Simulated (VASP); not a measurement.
Input of a VASP 6.6.1 run:

File INCAR:

```
  PREC = Accurate
  ENCUT = 750
  EDIFF = 1E-6
  ISMEAR = -1
  SIGMA = 0.05
  LREAL = F
  LASPH = T
  NELM = 200
  ALGO = Normal
  ISIF = 2
  LWAVE = F
  LCHARG = F
  ISPIN = 2
  MAGMOM = 6.5 0 0 0
  LORBIT = 11
  LMAXMIX = 6
  GGA = PE
  NBANDS = 24
  GGA_COMPAT = F
```

KPOINTS

```
Automatic mesh
0
Gamma
  6 6 6
```

File POSCAR:

```
Li3Sm
1.0
    0.0000000000      3.6303000000      3.6303000000
    3.6303000000      0.0000000000      3.6303000000
    3.6303000000      3.6303000000      0.0000000000
Sm Li
1 3
Direct
    0.0000000000      0.0000000000      0.0000000000
    0.5000000000      0.5000000000      0.5000000000
    0.7500000000      0.7500000000      0.7500000000
    0.2500000000      0.2500000000      0.2500000000
```

Potentials or basis: VASP PAW PBE potentials, release 64 (Sm, Li_sv).

Command:

```sh
$ cat potpaw_PBE.64/Sm/POTCAR potpaw_PBE.64/Li_sv/POTCAR > POTCAR
$ mpirun -np 1 vasp_std > vasp.out
```

Problem. What does it give for the net moment?

Solution. 7.45 μB per cell.

Problem. Predict the pressure.

Solution. 1.6 GPa.

Problem. Estimate the site moments.

Solution. Sm +5.74; Li +0.02, +0.04 (each value once) μB.

Caveat: the magnetic or orbital state may not be the lowest. The state reached can hang on the start; a lower one may exist.

Time and hardware: the PBE single point behind this (4 atoms in its input) took 7.1 min (wall time) on one MPI rank of Intel Xeon 8481C. The host was shared with other jobs.
